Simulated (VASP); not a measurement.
# KBaGdWO6 in VASP: a series of runs

KBaGdWO6 is run at these levels: PBEsol; tasks: single point.

All numbers are computed with VASP 6.6.1; they aren't measurements. Logs are shortened: lines on timing, memory, paths and dates and some standing lists are left out, and cuts for length are marked.

### 1 The cell of the first run

The cell holds a disordered packing, 10 atoms: a = 5.540 Å, b = 5.540 Å, c = 5.540 Å, α = 90.00°, β = 90.00°, γ = 90.00°.

### 2 Single point, PBEsol, collinear spin, ferromagnetic start

INCAR

```
PREC     = Accurate       # precision mode
ENCUT    = 520            # plane-wave cutoff, eV
EDIFF    = 1E-6           # SCF threshold, eV
ISMEAR   = 0              # smearing method
SIGMA    = 0.05           # smearing width, eV
LREAL    = F              # projectors in reciprocal space
LASPH    = T              # aspherical terms in the spheres
NELM     = 200            # most SCF steps
ALGO     = Normal         # electronic algorithm
ISIF     = 2              # what is computed and relaxed
LWAVE    = F              # write WAVECAR
LCHARG   = T              # write CHGCAR
ISPIN    = 2              # spin polarisation
MAGMOM   = 0 7.43 0 0 0 0 0 0 0 0 # initial moments
LORBIT   = 11             # projections on sites
LMAXMIX  = 6              # l up to which the mixer works
GGA      = PS             # functional
LELF     = T              # ELF
LVHAR    = T            
NBANDS   = 58             # bands
GGA_COMPAT= F
```

KPOINTS

```
Automatic mesh
0
Gamma
  1 1 1
```

POSCAR

```
KBaGdWO6
1.0
    5.5397362347      0.0000000000      0.0000000000
    0.0000000000      5.5397362347      0.0000000000
    0.0000000000      0.0000000000      5.5397362347
Ba Gd K O W
1 1 1 6 1
Direct
    0.5401867261      0.9973441677      0.6836032530
    0.5490010410      0.4867859814      0.1967437072
    0.0554406838      0.9948736597      0.1975824060
    0.2058174880      0.5105688019      0.3873029500
    0.8105811041      0.3048652231      0.4578993644
    0.6631542207      0.8131713350      0.3106893502
    0.0728616967      0.8040485772      0.7337343188
    0.7165984529      0.5121783006      0.8397936286
    0.1981276610      0.3035342485      0.8611530191
    0.0157321831      0.4916026376      0.6691018115
```

Potentials or basis: VASP PAW PBE potentials, release 64 (Ba_sv, Gd, K_sv, O, W_sv).

Run with:

```console
cat potpaw_PBE.64/Ba_sv/POTCAR potpaw_PBE.64/Gd/POTCAR potpaw_PBE.64/K_sv/POTCAR potpaw_PBE.64/O/POTCAR potpaw_PBE.64/W_sv/POTCAR > POTCAR
mpirun -np 1 vasp_gam > vasp.out
```

OUTCAR:

```text
PREC = Accurate
   ENCUT = 520
   EDIFF = 1E-6
   ISMEAR = 0
   LREAL = F
   LASPH = T
   NELM = 200
   ISIF = 2
   ISPIN = 2
   LORBIT = 11
   GGA = PS

 ion  position               nearest neighbor table
   1  0.540  0.997  0.684-   6 2.40   5 2.59   9 2.73   7 2.82   8 2.99   8 3.14   7 3.15  10 3.80
                             3 3.80   2 3.82  10 3.85   2 3.91   3 3.91   3 3.92   2 3.93  10 3.99
   2  0.549  0.487  0.197-   6 2.02   4 2.18   8 2.19   5 2.28   1 3.82   1 3.91   1 3.93   1 4.01

   3  0.055  0.995  0.198-   6 2.48   5 2.62   9 2.65   7 2.78   1 3.80   1 3.91   1 3.92   1 4.03

   4  0.206  0.511  0.387-  10 1.89   2 2.18
   5  0.811  0.305  0.458-  10 1.93   2 2.28   1 2.59   3 2.62
   6  0.663  0.813  0.311-   2 2.02   1 2.40   3 2.48
   7  0.073  0.804  0.734-  10 1.80   3 2.78   1 2.82   1 3.15
   8  0.717  0.512  0.840-  10 1.91   2 2.19   1 2.99   1 3.14
   9  0.198  0.304  0.861-  10 1.80   3 2.65   1 2.73
  10  0.016  0.492  0.669-   7 1.80   9 1.80   4 1.89   8 1.91   5 1.93   1 3.80   1 3.85   1 3.99
                             1 4.04

  LATTYP: Found a simple cubic cell.
 ALAT       =     5.5397362347

  Lattice vectors:

 A1 = (   5.5397362347,   0.0000000000,   0.0000000000)
 A2 = (   0.0000000000,   5.5397362347,   0.0000000000)
 A3 = (   0.0000000000,   0.0000000000,   5.5397362347)

Analysis of symmetry for initial positions (statically):
=====================================================================
 Subroutine PRICEL returns:
 Original cell was already a primitive cell.

 Routine SETGRP: Setting up the symmetry group for a
 simple cubic supercell.

 Subroutine GETGRP returns: Found  1 space group operations
 (whereof  1 operations were pure point group operations)
 out of a pool of 48 trial point group operations.

The static configuration has the point symmetry C_1 .

Analysis of symmetry for dynamics (positions and initial velocities):
=====================================================================
 Subroutine PRICEL returns:
 Original cell was already a primitive cell.

 Routine SETGRP: Setting up the symmetry group for a
 simple cubic supercell.

 Subroutine GETGRP returns: Found  1 space group operations
 (whereof  1 operations were pure point group operations)
 out of a pool of 48 trial point group operations.

The dynamic configuration has the point symmetry C_1 .

Analysis of structural, dynamic, and magnetic symmetry:
=====================================================================
 Subroutine PRICEL returns:
 Original cell was already a primitive cell.

 Routine SETGRP: Setting up the symmetry group for a
 simple cubic supercell.

 Subroutine GETGRP returns: Found  1 space group operations
 (whereof  1 operations were pure point group operations)
 out of a pool of 48 trial point group operations.

The overall configuration has the point symmetry C_1 .

 Subroutine INISYM returns: Found  1 space group operations
 (whereof  1 operations are pure point group operations),
 and found     1 'primitive' translations

----------------------------------------------------------------------------------------

                                     Primitive cell

  volume of cell :     170.0072

  direct lattice vectors                    reciprocal lattice vectors
     5.539736235  0.000000000  0.000000000     0.180514010  0.000000000  0.000000000
     0.000000000  5.539736235  0.000000000     0.000000000  0.180514010  0.000000000
     0.000000000  0.000000000  5.539736235     0.000000000  0.000000000  0.180514010

  length of vectors
     5.539736235  5.539736235  5.539736235     0.180514010  0.180514010  0.180514010

  position of ions in fractional coordinates (direct lattice)
     0.540186726  0.997344168  0.683603253
     0.549001041  0.486785981  0.196743707
     0.055440684  0.994873660  0.197582406
     0.205817488  0.510568802  0.387302950
     0.810581104  0.304865223  0.457899364
     0.663154221  0.813171335  0.310689350
     0.072861697  0.804048577  0.733734319
     0.716598453  0.512178301  0.839793629
     0.198127661  0.303534249  0.861153019
     0.015732183  0.491602638  0.669101811

  ion indices of the primitive-cell ions
   primitive index   ion index
                 1           1
                 2           2
                 3           3
                 4           4
                 5           5
                 6           6
                 7           7
                 8           8
                 9           9
                10          10

----------------------------------------------------------------------------------------

 KPOINTS: Automatic mesh

Automatic generation of k-mesh.
 Grid dimensions read from file:
 generate k-points for:    1    1    1

 Generating k-lattice:

  Cartesian coordinates                     Fractional coordinates (reciprocal lattice)
     0.180514010  0.000000000  0.000000000     1.000000000  0.000000000  0.000000000
[... 63 lines left out ...]
   IVDW    =     0    specifies the selected vdW correction
   LEPSILON=     F    determine dielectric tensor
   LRPA    =     F    only Hartree local field effects (RPA)
 spin polarized calculation
 Gauss-broadening in eV      SIGMA  =   0.05
  energy-cutoff  :      520.00
  volume of cell :      170.01
 maximum number of plane-waves:      2313
 NGX is ok and might be reduce to    42

 number of electron      87.0000005 magnetization       7.0000021

 Free energy of the ion-electron system (eV)
  ---------------------------------------------------
  ext. energy  EPLUGINS =         0.00000000
  ---------------------------------------------------
  free energy    TOTEN  =       -85.41387106 eV

  energy without entropy =      -85.41387106  energy(sigma->0) =      -85.41387106

 E-fermi :   1.7326     XC(G=0):  -9.8643

 val. band max:        1.4653647255   @ k =   0.0000   0.0000   0.0000
 cond. band min:       4.2518449842   @ k =   0.0000   0.0000   0.0000
 fundamental gap:      2.7864802587
 Fermi energy:         1.7325809171

 spin component 1

 k-point     1 :       0.0000    0.0000    0.0000
  band No.  band energies     occupation
      1     -72.7370      1.00000
      2     -41.0169      1.00000
      3     -37.1745      1.00000
      4     -37.0681      1.00000
      5     -37.0579      1.00000
      6     -26.5021      1.00000
[... 47 lines left out ...]
     54       6.8361      0.00000
     55       7.2518      0.00000
 Fermi energy:         1.7325809171

 spin component 2

 k-point     1 :       0.0000    0.0000    0.0000
  band No.  band energies     occupation
      1     -72.7331      1.00000
      2     -37.9482      1.00000
      3     -37.1702      1.00000
      4     -37.0629      1.00000
      5     -37.0515      1.00000
      6     -26.5013      1.00000
[... 47 lines left out ...]
     54       7.0636      0.00000
     55       7.5300      0.00000
 [bands above 55 left out]

------------------------ aborting loop because EDIFF is reached ----------------------------------------

  FORCE on cell =-STRESS in cart. coord.  units (eV):
  Direction    XX          YY          ZZ          XY          YZ          ZX
  --------------------------------------------------------------------------------------
  -------------------------------------------------------------------------------------
  Total       -0.3243756      4.0996383      1.1544531      0.9298239      1.3854719     -1.4211454
  in kB       -3.0569724     38.6357070     10.8797674      8.7628230     13.0569292    -13.3931226
  external PRESSURE =      15.4861673 kB  Pullay stress =       0.0000000 kB

 VOLUME and BASIS-vectors are now :
 -----------------------------------------------------------------------------
  energy-cutoff  :      520.00
  volume of cell :      170.01
      direct lattice vectors                 reciprocal lattice vectors
     5.539736235  0.000000000  0.000000000     0.180514010  0.000000000  0.000000000
     0.000000000  5.539736235  0.000000000     0.000000000  0.180514010  0.000000000
     0.000000000  0.000000000  5.539736235     0.000000000  0.000000000  0.180514010

 POSITION                                       TOTAL-FORCE (eV/Angst)
 -----------------------------------------------------------------------------------
      2.99249      5.52502      3.78698        -0.043886      0.005253      0.340122
      3.04132      2.69667      1.08991        -0.043780     -0.127660     -0.060766
      0.30713      5.51134      1.09455         0.006617     -0.017619     -0.012657
      1.14017      2.82842      2.14556         0.070434     -0.003070     -0.168752
      4.49041      1.68887      2.53664        -0.062037     -0.047961     -0.180922
      3.67370      4.50475      1.72114         0.100220      0.023516     -0.201855
      0.40363      4.45422      4.06469         0.082850      0.394631      0.089768
      3.96977      2.83733      4.65224        -0.178633     -0.001140      0.073562
      1.09757      1.68150      4.77056         0.178446     -0.130345      0.231022
      0.08715      2.72335      3.70665        -0.110230     -0.095605     -0.109522
 -----------------------------------------------------------------------------------
    total drift:                                0.000738      0.000265      0.000303

  FREE ENERGIE OF THE ION-ELECTRON SYSTEM (eV)
  ---------------------------------------------------
  free  energy   TOTEN  =       -85.4138710625 eV

  energy  without entropy=      -85.4138710625  energy(sigma->0) =      -85.41387106

 total charge

# of ion       s       p       d       f       tot
--------------------------------------------------
    1        1.987   5.610   0.364   0.000   7.961
    2        2.036   5.621   0.624   7.052  15.333
    3        1.954   5.583   0.049   0.000   7.586
    4        1.564   3.463   0.000   0.000   5.027
    5        1.560   3.476   0.000   0.000   5.036
    6        1.563   3.428   0.000   0.000   4.992
    7        1.568   3.449   0.000   0.000   5.016
    8        1.562   3.466   0.000   0.000   5.028
    9        1.567   3.452   0.000   0.000   5.019
   10        2.432   6.525   3.292   0.000  12.249
--------------------------------------------------
tot         17.794  44.075   4.328   7.052  73.248

 magnetization (x)

# of ion       s       p       d       f       tot
--------------------------------------------------
    1       -0.000   0.000   0.002   0.000   0.003
    2        0.000  -0.074   0.060   6.779   6.764
    3        0.000   0.000   0.000   0.000   0.001
    4       -0.001  -0.006   0.000   0.000  -0.007
    5       -0.001   0.000   0.000   0.000  -0.001
    6       -0.001  -0.012   0.000   0.000  -0.013
    7       -0.000   0.002   0.000   0.000   0.002
    8       -0.001  -0.006   0.000   0.000  -0.007
    9        0.000   0.002   0.000   0.000   0.003
   10       -0.000  -0.001   0.008   0.000   0.008
--------------------------------------------------
tot         -0.005  -0.093   0.070   6.779   6.752
```

Run time: 2.2 min. Hardware: 1 thread of Intel Xeon 8481C, shared host; peak memory 0.33 GiB.

What came out:

- Free energy: -85.4139 eV
- Pressure: 1.5 GPa
- Largest force: 0.413 eV/Å
- Net moment: 7.00 μB per cell
- Site moments: Ba +0.00; Gd +6.76; K +0.00; O -0.01, -0.00, +0.00 (each value once); W +0.01 μB
- Valence electrons inside the program's atomic spheres: Ba 7.96; Gd 15.33; K 7.59; O 5.03, 5.04, 4.99, 5.02 (each value once); W 12.25

Forces on the atoms (eV/Å):
```
Ba  -0.044  0.005  0.340
Gd  -0.044 -0.128 -0.061
K    0.007 -0.018 -0.013
O    0.070 -0.003 -0.169
O   -0.062 -0.048 -0.181
O    0.100  0.024 -0.202
O    0.083  0.395  0.090
O   -0.179 -0.001  0.074
O    0.178 -0.130  0.231
W   -0.110 -0.096 -0.110
```

Stress tensor (GPa, compression positive):
```
-0.31  0.88 -1.34
 0.88  3.86  1.31
-1.34  1.31  1.09
```

Caveat: the k points lie up to 1.13 Å⁻¹ apart, too coarse for converged energies, forces and pressures; the PAW data sets were made with another functional, which shifts forces and pressure a little; spin-orbit coupling is left out, which moves the levels of the heavy elements; semilocal functionals describe open f shells poorly, which spoils levels, moments and volumes. The state reached can hang on the start; a lower one may exist.

### 3 Single point, PBEsol, collinear spin, ferromagnetic start

This run uses another cell than the first one, of 16.82 Å³/atom.

INCAR

```
SYSTEM = KBaGdWO6
  PREC = Accurate
  ENCUT = 520
  EDIFF = 1E-6
  ISMEAR = 0
  SIGMA = 0.1
  LREAL = .False.
  LASPH = .True.
  NELM = 200
  ALGO = Normal
  ISIF = 2
  LWAVE = .False.
  LCHARG = .False.
  ISPIN = 2
  MAGMOM = 0 7.43 0 0 0 0 0 0 0 0
  LORBIT = 11
  LMAXMIX = 6
  GGA = PS
  NBANDS = 58
  GGA_COMPAT = .False.
```

KPOINTS

```
Automatic mesh
0
Gamma
  1 1 1
  0 0 0
```

POSCAR

```
KBaGdWO6
1.0
    5.5198754179      0.0000000000      0.0000000000
    0.0000000000      5.5198754179      0.0000000000
    0.0000000000      0.0000000000      5.5198754179
Ba Gd K O W
1 1 1 6 1
Direct
    0.5214905740      0.0458427013      0.6325847480
    0.5381014561      0.4968970841      0.1757594015
    1.0086376192      1.0192813377      0.1407316182
    0.1985037554      0.5093710976      0.3625487622
    0.8404345477      0.3038112046      0.4354259504
    0.6283342897      0.8603101774      0.2815130564
    1.0408691438      0.8244925212      0.6331905587
    0.7177536991      0.4838647248      0.8118369819
    0.2346098239      0.3784306423      0.9022632982
    0.0216144371      0.5140286302      0.6708350678
```

Potentials or basis: VASP PAW PBE potentials, release 64 (Ba_sv, Gd, K_sv, O, W_sv).

Run with:

```console
cat potpaw_PBE.64/Ba_sv/POTCAR potpaw_PBE.64/Gd/POTCAR potpaw_PBE.64/K_sv/POTCAR potpaw_PBE.64/O/POTCAR potpaw_PBE.64/W_sv/POTCAR > POTCAR
mpirun -np 1 vasp_gam > vasp.out
```

Wall time 1.8 min (1 thread of Intel Xeon 8481C, shared host); peak memory 0.34 GiB.

Results (log left out):

* Free energy: -83.9118 eV
* Pressure: 1.8 GPa
* Largest force: 4.886 eV/Å
* Net moment: 7.00 μB per cell
* Site moments: Ba +0.00; Gd +6.77; K +0.00; O -0.01, +0.00 (each value once); W +0.01 μB
* Valence electrons inside the program's atomic spheres: Ba 8.05; Gd 15.26; K 7.60; O 5.00, 4.99, 4.98, 5.04, 5.01 (each value once); W 12.22

Forces in eV/Å, atoms in the order of the input:
```
Ba  -0.688  0.073  1.200
Gd   0.289  1.074  0.542
K    0.622 -0.171 -0.160
O    0.866 -0.175  1.552
O   -0.440  0.937  0.884
O   -0.136 -1.760 -1.398
O    0.082  2.252  1.660
O    0.216  0.960  0.697
O   -1.298  0.529 -1.847
W    0.486 -3.720 -3.130
```

Stress tensor (GPa, compression positive):
```
 0.76  2.24 -5.28
 2.24  4.63  3.29
-5.28  3.29 -0.03
```

Levels at points of the mesh, in eV from the Fermi level:
Spin up:
| k point | band 43 | band 44 | band 45 | band 46 | band 47 | band 48 | band 49 | band 50 | band 51 | band 52 |
| --- | --- | --- | --- | --- | --- | --- | --- | --- | --- | --- |
| (0.00, 0.00, 0.00) | -2.04 | -1.84 | -1.56 | -1.44 | -0.50 | 2.00 | 2.14 | 2.81 | 3.00 | 3.41 |
Spin down:
| k point | band 38 | band 39 | band 40 | band 41 | band 42 | band 43 |
| --- | --- | --- | --- | --- | --- | --- |
| (0.00, 0.00, 0.00) | -1.68 | -1.48 | -0.62 | 1.71 | 1.96 | 2.07 |

Caveat: the k points lie up to 1.14 Å⁻¹ apart, too coarse for converged energies, forces and pressures; the PAW data sets were made with another functional, which shifts forces and pressure a little; spin-orbit coupling is left out, which moves the levels of the heavy elements; semilocal functionals describe open f shells poorly, which spoils levels, moments and volumes.

### 4 Single point, PBEsol, collinear spin, ferromagnetic start

This run uses another cell than the first one, of 16.82 Å³/atom.

INCAR

```
SYSTEM = KBaGdWO6
  PREC = Accurate
  ENCUT = 520
  EDIFF = 1E-6
  ISMEAR = 0
  SIGMA = 0.1
  LREAL = .FALSE.
  LASPH = .TRUE.
  NELM = 200
  ALGO = Normal
  ISIF = 2
  LWAVE = .FALSE.
  LCHARG = .FALSE.
  ISPIN = 2
  MAGMOM = 0 7.43 0 0 0 0 0 0 0 0
  LORBIT = 11
  LMAXMIX = 6
  GGA = PS
  NBANDS = 58
  GGA_COMPAT = .FALSE.
```

KPOINTS

```
Automatic mesh
0
G
  1 1 1
  0 0 0
```

POSCAR

```
KBaGdWO6
1.0
    5.5198754179      0.0000000000      0.0000000000
    0.0000000000      5.5198754179      0.0000000000
    0.0000000000      0.0000000000      5.5198754179
Ba Gd K O W
1 1 1 6 1
Direct
    0.5095225503      1.0171986820      0.6814077701
    0.4718046700      0.5195629942      0.2501295583
    1.0343204453     -0.1811174935      0.1596780603
    0.2469485082      0.6960104548      0.5647868410
   -0.2095340768      0.3614746437      0.3219369760
    0.6631586264      0.8074426799      0.1140237691
    0.6864499129      0.5599113686      0.7233261075
   -0.0632662829      0.1117842258      0.7056778831
    0.1871323031      0.4470954167      0.9737303097
    1.0031534375      0.4367786983      0.6871932268
```

Run with:

```console
cat potpaw_PBE.64/Ba_sv/POTCAR potpaw_PBE.64/Gd/POTCAR potpaw_PBE.64/K_sv/POTCAR potpaw_PBE.64/O/POTCAR potpaw_PBE.64/W_sv/POTCAR > POTCAR
mpirun -np 1 vasp_gam > vasp.out
```

It took 3.9 min on 1 thread of Intel Xeon 8481C, shared host; peak memory 0.35 GiB.

Results (log left out):

```yaml
Free_energy: -79.6065 eV
Pressure: 0.8 GPa
Largest_force: 4.700 eV/Å
Net_moment: 7.00 μB per cell
Site_moments: Ba +0.01; Gd +6.73; K +0.00; O -0.01, +0.01, -0.02, +0.02 (each value once); W +0.00 μB
Valence_electrons_inside_the_program's_atomic_spheres: Ba 7.98; Gd 15.44; K 7.69; O 4.97, 4.96, 4.99, 4.93, 5.00, 5.01; W 11.92
```

Forces on the atoms (eV/Å):
```
Ba  -0.197 -0.145  0.700
Gd   1.541  1.271 -0.211
K    1.610  1.552  0.757
O   -2.614 -3.363 -0.171
O    2.407 -1.066  1.180
O   -4.630  0.729 -0.123
O    4.341 -1.630  0.612
O    2.834  2.797  0.112
O   -0.698 -1.124 -2.696
W   -4.594  0.980 -0.160
```

Stress tensor (GPa, compression positive):
```
 4.37 -5.28 -2.35
-5.28 -0.57  3.87
-2.35  3.87 -1.40
```

Levels at points of the mesh, in eV from the Fermi level:
Spin up:
| k point | band 44 | band 45 | band 46 | band 47 | band 48 | band 49 | band 50 | band 51 |
| --- | --- | --- | --- | --- | --- | --- | --- | --- |
| (0.00, 0.00, 0.00) | -1.53 | -1.18 | -0.79 | -0.55 | 0.48 | 1.29 | 1.98 | 2.13 |
Spin down:
| k point | band 38 | band 39 | band 40 | band 41 | band 42 | band 43 |
| --- | --- | --- | --- | --- | --- | --- |
| (0.00, 0.00, 0.00) | -1.38 | -0.87 | -0.81 | 0.49 | 1.26 | 1.91 |

Caveat: the k points lie up to 1.14 Å⁻¹ apart, too coarse for converged energies, forces and pressures; the PAW data sets were made with another functional, which shifts forces and pressure a little; spin-orbit coupling is left out, which moves the levels of the heavy elements; semilocal functionals describe open f shells poorly, which spoils levels, moments and volumes.

### 5 Summary

| cell | smearing | pressure (GPa) | moment (μB) | largest force (eV/Å) |
| --- | --- | --- | --- | --- |
| a = 5.540 Å, 10 atoms, atomic positions A | gaussian 0.05 eV | 1.5 | 7.00 | 0.41 |
| a = 5.520 Å, 10 atoms, atomic positions B | gaussian 0.1 eV | 1.8 | 7.00 | 4.89 |
| a = 5.520 Å, 10 atoms, atomic positions C | gaussian 0.1 eV | 0.8 | 7.00 | 4.70 |

Alike in all rows: task single point; level PBEsol; potentials or basis VASP PAW PBE potentials, release 64 (Ba_sv, Gd, K_sv, O, W_sv); spin collinear, ferromagnetic start; k mesh 1 × 1 × 1; cutoff (eV) 520.

Caveats: all runs use coarse meshes; the PAW data sets were made with another functional, which shifts forces and pressure a little; spin-orbit coupling is left out, which moves the levels of the heavy elements; semilocal functionals describe open f shells poorly, which spoils levels, moments and volumes.

Absolute energies hang on the potentials; compare differences alone.
